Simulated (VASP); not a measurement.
Write the native input for VASP 6.6.1 that does the following.

* Task: single point
* Functional: PBEsol
* Potentials or basis: VASP PAW PBE potentials, release 64 (In_d, P)
* Cutoff: 520 eV
* k mesh: 8 × 6 × 1
* Occupations: gaussian, width 0.05 eV
* Spin: no spin polarisation
* Dipole correction: yes
* Further INCAR settings: ALGO = Normal; EDIFF = 1e-07; NBANDS = 66

The structure of InP lies in POSCAR:

```
InP
1.0
    4.1565024009      0.0000000000      0.0000000000
    0.0000000000      5.8781820674      0.0000000000
    0.0000000000      0.0000000000     25.3912560023
In P
6 6
Direct
    0.5000000000      0.4458922685      0.3135587306
    0.0000000000      0.0179396824      0.3729532365
    0.5000000000      0.5160455052      0.4613666815
    0.0000000000      0.0160475950      0.5386322615
    0.5000000000      0.5179499925      0.6270457065
    0.0000000000     -0.0540996081      0.6864422643
    0.0000000000      0.2376474231      0.2860024182
    0.5000000000      0.7682350795      0.3787224601
    0.0000000000      0.2642221596      0.4569850625
    0.5000000000      0.7642247628      0.5430148298
    0.0000000000      0.2682411271      0.6212783739
    0.5000000000      0.7376540125      0.7139979746
```

One way to write it, as run:

INCAR

```
SYSTEM = InP
PREC = Accurate
ENCUT = 520
EDIFF = 1E-7
ISMEAR = 0
SIGMA = 0.05
LREAL = .False.
LASPH = .True.
NELM = 60
ALGO = Normal
ISIF = 2
LWAVE = .False.
LCHARG = .False.
LDIPOL = .True.
IDIPOL = 3
DIPOL = 0.5 0.5 0.500
GGA = PS
NBANDS = 66
```

KPOINTS

```
regular mesh
0
Gamma
  8 6 1
  0 0 0
```

Potentials or basis: VASP PAW PBE potentials, release 64 (In_d, P).

Command:

```bash
$ cat potpaw_PBE.64/In_d/POTCAR potpaw_PBE.64/P/POTCAR > POTCAR
$ mpirun -np 1 vasp_std > vasp.out
```

Results of the run:

```json
{
  "Largest force": "0.009 eV/Å",
  "Band gap on the k mesh": "1.08 eV"
}
```

Caveat: the PAW data sets were made with another functional, which shifts forces and pressure a little; spin-orbit coupling is left out, which moves the levels of the heavy elements.

It took 40 min on 1 thread of Oxide Virtual Turin-like Processor, on a shared host, peak memory 0.92 GiB.
